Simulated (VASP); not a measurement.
# CrTeS in VASP: further runs, part 2 of 2

VASP 6.6.1. Earlier steps stand in the parts before.

### Step 4. Relaxation of cell and atoms, LDA

This run uses another cell than the first one.

Input file INCAR:

```
  ALGO = Normal
  DIPOL = 0.5 0.5 0.295
  EDIFF = 1E-7
  EDIFFG = -0.005
  ENCUT = 500
  GGA_COMPAT = False
  IBRION = 2
  IDIPOL = 3
  ISIF = 3
  ISMEAR = -1
  LASPH = True
  LATTICE_CONSTRAINTS = .TRUE. .TRUE. .FALSE.
  LCHARG = False
  LDIPOL = True
  LREAL = False
  LWAVE = False
  NELM = 120
  NELMDL = -8
  NELMIN = 4
  NSW = 80
  PREC = Accurate
  SIGMA = 0.02
```

Input file KPOINTS:

```
k-points
0
Gamma
  12 12 1
```

Input file POSCAR:

```
CrTeS
1.0
    3.2732754280      0.0000000000      0.0000000000
   -1.6366377140      2.8347396743      0.0000000000
    0.0000000000      0.0000000000     30.5502276784
Cr S Te
1 1 1
Direct
    0.3333333333      0.6666666667      0.2996104387
    0.6666666667      0.3333333333      0.3440743433
    0.6666666667      0.3333333333      0.2401056855
```

Potentials or basis: VASP PAW LDA potentials, release 64 (Cr_pv, S, Te).

On the command line:

```bash
> cat potpaw_LDA.64/Cr_pv/POTCAR potpaw_LDA.64/S/POTCAR potpaw_LDA.64/Te/POTCAR > POTCAR
> mpirun -np 1 vasp_std > vasp.out
```

OUTCAR:

```text
EDIFF = 1E-7
   EDIFFG = -0.005
   ENCUT = 500
   IBRION = 2
   ISIF = 3
   ISMEAR = -1
   LASPH = True
   LREAL = False
   NELM = 120
   NELMDL = -8
   NELMIN = 4
   NSW = 80
   PREC = Accurate

 ion  position               nearest neighbor table
   1  0.333  0.667  0.300-   2 2.33   2 2.33   2 2.33   3 2.62   3 2.62   3 2.62
   2  0.667  0.333  0.344-   1 2.33   1 2.33   1 2.33   3 3.18
   3  0.667  0.333  0.240-   1 2.62   1 2.62   1 2.62   2 3.18

  LATTYP: Found a hexagonal cell.
 ALAT       =     3.2732754280
 C/A-ratio  =     9.3332285505

  Lattice vectors:

 A1 = (   3.2732754280,   0.0000000000,   0.0000000000)
 A2 = (  -1.6366377140,   2.8347396743,   0.0000000000)
 A3 = (   0.0000000000,   0.0000000000,  30.5502276784)

Analysis of symmetry for initial positions (statically):
=====================================================================
 Subroutine PRICEL returns:
 Original cell was already a primitive cell.

 Routine SETGRP: Setting up the symmetry group for a
 hexagonal supercell.

 Subroutine GETGRP returns: Found  6 space group operations
[... 170 lines left out ...]
  Total       -2.5768376     -2.5768376     -2.0172727      0.0000000      0.0000000     -0.0000000
  in kB      -14.5642274    -14.5642274    -11.4015793      0.0000000      0.0000000     -0.0000000
  external PRESSURE =     -13.5100113 kB  Pullay stress =       0.0000000 kB
[... 246 lines left out ...]
--------------------------------------- Ionic step        8  -------------------------------------------

 number of electron      24.0000000 magnetization

 dipolmoment           0.000000      0.000000      0.076753 electrons x Angstroem

 Free energy of the ion-electron system (eV)
  ---------------------------------------------------
  ext. energy  EPLUGINS =         0.00000000
  ---------------------------------------------------
  free energy    TOTEN  =       -20.09373421 eV

  energy without entropy =      -20.09373315  energy(sigma->0) =      -20.09373368

 E-fermi :  -2.2541     XC(G=0):  -2.6802

 val. band max:       -2.4550632265   @ k =   0.0000   0.0000   0.0000
 cond. band min:      -2.0660418772   @ k =   0.3333   0.3333   0.0000
 fundamental gap:      0.3890213492
 Fermi energy:        -2.2541302702

 k-point     1 :       0.0000    0.0000    0.0000
  band No.  band energies     occupation
      1     -45.2317      2.00000
      2     -45.1210      2.00000
      3     -45.1210      2.00000
      4     -17.0555      2.00000
      5     -15.7738      2.00000
      6      -8.3895      2.00000
[... 340 lines left out ...]
      5     -12.8914      2.00000
      6      -7.8957      2.00000
[... 8 lines left out ...]
     15      -0.7755      0.00000
     16       0.7112      0.00000

------------------------ aborting loop because EDIFF is reached ----------------------------------------

 vacuum level on the upper side and lower side of the slab       (xc-potential included)         0.754        -0.804

  FORCE on cell =-STRESS in cart. coord.  units (eV):
  Direction    XX          YY          ZZ          XY          YZ          ZX
  --------------------------------------------------------------------------------------
  -------------------------------------------------------------------------------------
  Total       -0.0064036     -0.0064036     -0.0186202      0.0000000      0.0000000      0.0000000
  in kB       -0.0381277     -0.0381277     -0.1108672      0.0000000      0.0000000      0.0000000
  external PRESSURE =      -0.0623742 kB  Pullay stress =       0.0000000 kB
[... 18 lines left out ...]
  FREE ENERGIE OF THE ION-ELECTRON SYSTEM (eV)
  ---------------------------------------------------
  free  energy   TOTEN  =       -20.0937342064 eV

  energy  without entropy=      -20.0937331520  energy(sigma->0) =      -20.09373368

 reached required accuracy - stopping structural energy minimisation

 vacuum level on the upper side and lower side of the slab         3.537         1.952
```

CONTCAR:

```text
CrTeS
   1.00000000000000
     3.1891417419384909    0.0000000000000000    0.0000000000000000
    -1.5945708709692454    2.7618777648514112    0.0000000000000000
     0.0000000000000000    0.0000000000000000   30.5502276783999989
  Cr              S               Te
     1     1     1
Direct
     0.3333333332999970    0.6666666667000030    0.2995159357041625
     0.6666666667000030    0.3333333332999970    0.3435250163779221
     0.6666666667000030    0.3333333332999970    0.2407495154179144

  0.00000000E+00  0.00000000E+00  0.00000000E+00
  0.00000000E+00  0.00000000E+00  0.00000000E+00
  0.00000000E+00  0.00000000E+00  0.00000000E+00
```

Run time: 3.7 min. Hardware: 1 thread of Intel Xeon 6975P-C (Granite Rapids), shared host; peak memory 0.36 GiB.

Results:

- Free energy: -20.0937 eV
- Relaxed cell: a = 3.189 Å, b = 3.189 Å, c = 30.550 Å, α = 90.00°, β = 90.00°, γ = 120.00°
- Space group after relaxing (to 0.1 Å): P3m1 (No. 156)
- Energy gained by relaxing: 26.9 meV/atom
- Ionic steps: 8
- Band gap on the k mesh: 0.39 eV (least direct gap 0.86 eV)

Step by step:
| step | energy change (eV) | largest force (eV/Å) | pressure (GPa) | volume (Å³) |
| --- | --- | --- | --- | --- |
| 1 | 0.0000 | 0.6293 | -1.35 | 283.47 |
| 2 | -0.0450 | 0.5661 | 1.05 | 260.47 |
| 3 | -0.0804 | 0.0897 | -0.01 | 269.24 |
| 4 | -0.0804 | 0.0917 | 0.02 | 268.95 |
| 5 | -0.0805 | 0.0424 | 0.02 | 268.82 |
| 6 | -0.0806 | 0.0143 | 0.02 | 268.86 |
| 7 | -0.0806 | 0.0066 | -0.02 | 269.21 |
| 8 | -0.0806 | 0.0019 | -0.01 | 269.09 |

Final structure:
```
CELL_PARAMETERS angstrom
3.18914 0.00000 0.00000
-1.59457 2.76188 0.00000
0.00000 0.00000 30.55023
ATOMIC_POSITIONS crystal
Cr 0.33333 0.66667 0.29952
S 0.66667 0.33333 0.34353
Te 0.66667 0.33333 0.24075
```

Caveat: the relaxation moved the vacuum too, so the length across it says nothing of the material; spin-orbit coupling is left out, which moves the levels of the heavy elements. Spin polarisation is off, so any magnetic state and its effect on volume and gap are missing.

### Step 5. Relaxation of cell and atoms, r2SCAN

This run uses another cell than the first one.

POSCAR is that of step 4.

Input file INCAR.step1:

```
SYSTEM = CrTeS
PREC = Accurate
ENCUT = 550
ISMEAR = -1
SIGMA = 0.02
LREAL = .False.
LASPH = .True.
NELM = 120
LDIPOL = .True.
IDIPOL = 3
DIPOL = 0.5 0.5 0.295
GGA = PE
ALGO = Normal
EDIFF = 1E-5
LWAVE = .True.
LCHARG = .False.
GGA_COMPAT = .False.
IBRION = 2
ISIF = 3
EDIFFG = -0.005
NELMIN = 4
NSW = 100
NELMDL = -8
LATTICE_CONSTRAINTS = .TRUE. .TRUE. .FALSE.
```

Input file INCAR.step2:

```
SYSTEM = CrTeS
PREC = Accurate
ENCUT = 550
EDIFF = 1E-7
ISMEAR = -1
SIGMA = 0.02
LREAL = .False.
LASPH = .True.
NELM = 120
ALGO = Normal
ISIF = 3
LWAVE = .False.
LCHARG = .False.
LDIPOL = .True.
IDIPOL = 3
DIPOL = 0.5 0.5 0.295
METAGGA = R2SCAN
LMIXTAU = .True.
IBRION = 2
NSW = 80
EDIFFG = -0.005
ISTART = 1
GGA_COMPAT = .False.
NELMIN = 4
LATTICE_CONSTRAINTS = .TRUE. .TRUE. .FALSE.
```

Input file KPOINTS:

```
regular mesh
0
Gamma
  12 12 1
  0 0 0
```

Potentials or basis: VASP PAW PBE potentials, release 64 (Cr_pv, S, Te).

On the command line:

```bash
> cat potpaw_PBE.64/Cr_pv/POTCAR potpaw_PBE.64/S/POTCAR potpaw_PBE.64/Te/POTCAR > POTCAR
> cp INCAR.step1 INCAR
> mpirun -np 1 vasp_std > vasp.out
> cp INCAR.step2 INCAR
> mpirun -np 1 vasp_std > vasp.out
```

OUTCAR:

```text
SYSTEM = CrTeS
   PREC = Accurate
   ENCUT = 550
   EDIFF = 1E-7
   ISMEAR = -1
   LREAL = .False.
   LASPH = .True.
   NELM = 120
   ISIF = 3
   METAGGA = R2SCAN
   IBRION = 2
   NSW = 80
   EDIFFG = -0.005
   ISTART = 1
   NELMIN = 4

 ion  position               nearest neighbor table
   1  0.333  0.667  0.300-   2 2.33   2 2.33   2 2.33   3 2.62   3 2.62   3 2.62
   2  0.667  0.333  0.344-   1 2.33   1 2.33   1 2.33   3 3.18
   3  0.667  0.333  0.240-   1 2.62   1 2.62   1 2.62   2 3.18

  LATTYP: Found a hexagonal cell.
 ALAT       =     3.2732754280
 C/A-ratio  =     9.3332285505

  Lattice vectors:

 A1 = (   3.2732754280,   0.0000000000,   0.0000000000)
 A2 = (  -1.6366377140,   2.8347396743,   0.0000000000)
 A3 = (   0.0000000000,   0.0000000000,  30.5502276784)

Analysis of symmetry for initial positions (statically):
=====================================================================
 Subroutine PRICEL returns:
 Original cell was already a primitive cell.

 Routine SETGRP: Setting up the symmetry group for a
 hexagonal supercell.

[... 171 lines left out ...]
  Total       -0.2730010     -0.2730010     -0.8146861      0.0000000      0.0000000     -0.0000000
  in kB       -1.5429954     -1.5429954     -4.6045870      0.0000000      0.0000000     -0.0000000
  external PRESSURE =      -2.5635260 kB  Pullay stress =       0.0000000 kB
[... 246 lines left out ...]
--------------------------------------- Ionic step        8  -------------------------------------------

 number of electron      24.0000002 magnetization

 dipolmoment           0.000000      0.000000      0.084139 electrons x Angstroem

 Free energy of the ion-electron system (eV)
  ---------------------------------------------------
  ext. energy  EPLUGINS =         0.00000000
  ---------------------------------------------------
  free energy    TOTEN  =       -49.13263251 eV

  energy without entropy =      -49.13261006  energy(sigma->0) =      -49.13262129

 E-fermi :  -2.3177     XC(G=0):  -2.5787

 val. band max:       -2.4348300715   @ k =   0.0000   0.0000   0.0000
 cond. band min:      -2.1990415924   @ k =   0.3333   0.3333   0.0000
 fundamental gap:      0.2357884791
 Fermi energy:        -2.3177035808

 k-point     1 :       0.0000    0.0000    0.0000
  band No.  band energies     occupation
      1     -47.4127      2.00000
      2     -47.3608      2.00000
      3     -47.3608      2.00000
      4     -17.4738      2.00000
      5     -16.1928      2.00000
      6      -8.4886      2.00000
[... 340 lines left out ...]
      5     -13.3493      2.00000
      6      -8.0402      2.00000
[... 8 lines left out ...]
     15      -0.9827      0.00000
     16       0.4905      0.00000

------------------------ aborting loop because EDIFF is reached ----------------------------------------

 vacuum level on the upper side and lower side of the slab       (xc-potential included)         0.824        -0.791

  FORCE on cell =-STRESS in cart. coord.  units (eV):
  Direction    XX          YY          ZZ          XY          YZ          ZX
  --------------------------------------------------------------------------------------
  -------------------------------------------------------------------------------------
  Total        0.0000857      0.0000857     -0.0056770      0.0000000      0.0000000      0.0000000
  in kB        0.0004846      0.0004846     -0.0320996      0.0000000      0.0000000      0.0000000
  external PRESSURE =      -0.0103768 kB  Pullay stress =       0.0000000 kB
[... 18 lines left out ...]
  FREE ENERGIE OF THE ION-ELECTRON SYSTEM (eV)
  ---------------------------------------------------
  free  energy   TOTEN  =       -49.1326325122 eV

  energy  without entropy=      -49.1326100641  energy(sigma->0) =      -49.13262129

 reached required accuracy - stopping structural energy minimisation

 vacuum level on the upper side and lower side of the slab         3.473         1.831
```

OSZICAR.step1:

```text
N       E                     dE             d eps       ncg     rms          rms(c)
DAV:   1     0.157702009148E+03    0.15770E+03   -0.11073E+04   800   0.116E+03
DAV:   2    -0.706257247900E+01   -0.16476E+03   -0.16222E+03   848   0.261E+02
DAV:   3    -0.200179329848E+02   -0.12955E+02   -0.12920E+02   760   0.733E+01
DAV:   4    -0.203617256287E+02   -0.34379E+00   -0.34371E+00   952   0.125E+01
[... 75 lines left out ...]
       N       E                     dE             d eps       ncg     rms          rms(c)
DAV:   1    -0.176914547776E+02   -0.34554E-06   -0.68078E-06   328   0.464E-02    0.582E-03
DAV:   2    -0.176914560692E+02   -0.12916E-05   -0.19631E-05   328   0.369E-02    0.100E-02
DAV:   3    -0.176914546672E+02    0.14021E-05   -0.13997E-05   328   0.325E-02    0.274E-03
DAV:   4    -0.176914546646E+02    0.25138E-08   -0.35327E-07   328   0.584E-03
  10 F= -.17691455E+02 E0= -.17691447E+02  d E =-.714969E-05
```

Run time: 57 min. Hardware: 1 thread of Intel Xeon 6975P-C (Granite Rapids), shared host; peak memory 0.65 GiB.

What came out:

* Free energy: -49.1326 eV
* Relaxed cell: a = 3.273 Å, b = 3.273 Å, c = 30.550 Å, α = 90.00°, β = 90.00°, γ = 120.00°
* Space group after relaxing (to 0.1 Å): P3m1 (No. 156)
* Energy gained by relaxing: 1.6 meV/atom
* Ionic steps: 8
* Band gap on the k mesh: 0.24 eV (least direct gap 0.75 eV)

Step by step:
```csv
step,energy change (eV),largest force (eV/Å),pressure (GPa),volume (Å³)
1,0.0000,0.2744,-0.26,283.47
2,-0.0033,0.0337,0.10,280.99
3,-0.0035,0.0808,0.03,281.46
4,-0.0045,0.0295,0.01,282.64
5,-0.0047,0.0219,0.00,283.21
6,-0.0047,0.0251,0.00,283.31
7,-0.0047,0.0135,0.00,283.38
8,-0.0047,0.0012,0.00,283.36
```

Final structure:
```
CELL_PARAMETERS angstrom
3.27260 0.00000 0.00000
-1.63630 2.83416 0.00000
0.00000 0.00000 30.55023
ATOMIC_POSITIONS crystal
Cr 0.33333 0.66667 0.29948
S 0.66667 0.33333 0.34355
Te 0.66667 0.33333 0.24076
```

Levels at points of the mesh, in eV from the valence-band top:
```tsv
k point	band 10	band 11	band 12	band 13	band 14	band 15
(0.00, 0.00, 0.00)	-1.10	-1.10	0.00	2.24	2.24	3.19
(0.50, 0.00, 0.00)	-2.06	-1.12	-0.85	0.60	0.72	2.31
```

Caveat: the relaxation moved the vacuum too, so the length across it says nothing of the material; the PAW data sets were made with another functional, which shifts forces and pressure a little; spin-orbit coupling is left out, which moves the levels of the heavy elements. Spin polarisation is off, so any magnetic state and its effect on volume and gap are missing.

### Step 6. The runs side by side

```tsv
level	potentials or basis	cell	cutoff (eV)	gap on the mesh (eV)	relaxed volume (Å³/atom)
PBE	VASP PAW PBE potentials, release 64 (Cr_pv, S, Te)	relaxed from a = 3.457, b = 3.457, c = 18.000 Å, angles 90.0, 90.0, 120.0°, 3 atoms, atomic positions A	500	0.26	55.62
PBEsol	VASP PAW PBE potentials, release 64 (Cr_pv, S, Te)	relaxed from a = 3.273, b = 3.273, c = 30.550 Å, angles 90.0, 90.0, 120.0°, 3 atoms, atomic positions B	500	0.36	91.17
LDA	VASP PAW LDA potentials, release 64 (Cr_pv, S, Te)	relaxed from a = 3.273, b = 3.273, c = 30.550 Å, angles 90.0, 90.0, 120.0°, 3 atoms, atomic positions B	500	0.39	89.70
r2SCAN	VASP PAW PBE potentials, release 64 (Cr_pv, S, Te)	relaxed from a = 3.273, b = 3.273, c = 30.550 Å, angles 90.0, 90.0, 120.0°, 3 atoms, atomic positions B	550	0.24	94.45
```

Alike in all rows: task relaxation of cell and atoms; no spin polarisation; k mesh 12 × 12 × 1; smearing fermi-dirac 0.02 eV.

Caveats: the relaxation moved the vacuum too, so the length across it says nothing of the material; spin-orbit coupling is left out, which moves the levels of the heavy elements; the PAW data sets were made with another functional, which shifts forces and pressure a little (at least some runs).

Total energies depend on the potentials used, so only differences within one code and one set of settings carry meaning.
